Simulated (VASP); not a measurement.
Here is a VASP 6.6.1 calculation.

INCAR

```
  PREC = Accurate
  ENCUT = 500
  EDIFF = 1E-6
  ISMEAR = -1
  SIGMA = 0.1
  LREAL = F
  LASPH = T
  NELM = 120
  ALGO = Normal
  ISIF = 2
  LWAVE = F
  LCHARG = F
  GGA = PE
  NBANDS = 12
  GGA_COMPAT = F
```

The input KPOINTS:

```
regular mesh
0
Gamma
  16 16 16
```

The input POSCAR:

```
Ti
1.0
   -1.3353597623      1.3353597623      1.3353597623
    1.3353597623     -1.3353597623      1.3353597623
    1.3353597623      1.3353597623     -1.3353597623
Ti
1
Direct
    0.0000000000      0.0000000000      0.0000000000
```

Potentials or basis: VASP PAW PBE potentials, release 64 (Ti_sv).

Command:

```bash
$ cat potpaw_PBE.64/Ti_sv/POTCAR > POTCAR
$ mpirun -np 1 vasp_std > vasp.out
```

Problem. What does it give for the band gap on the k mesh?

Solution. Zero (bands 6 and 7 overlap by 2.11 eV).

Problem. Estimate the pressure.

Solution. 152.6 GPa.

Caveat: the cell stands under pressure.

The PBE single point behind this took 12 s on one MPI rank of Intel Xeon Platinum 8488C (Sapphire Rapids). The host was shared with other jobs.
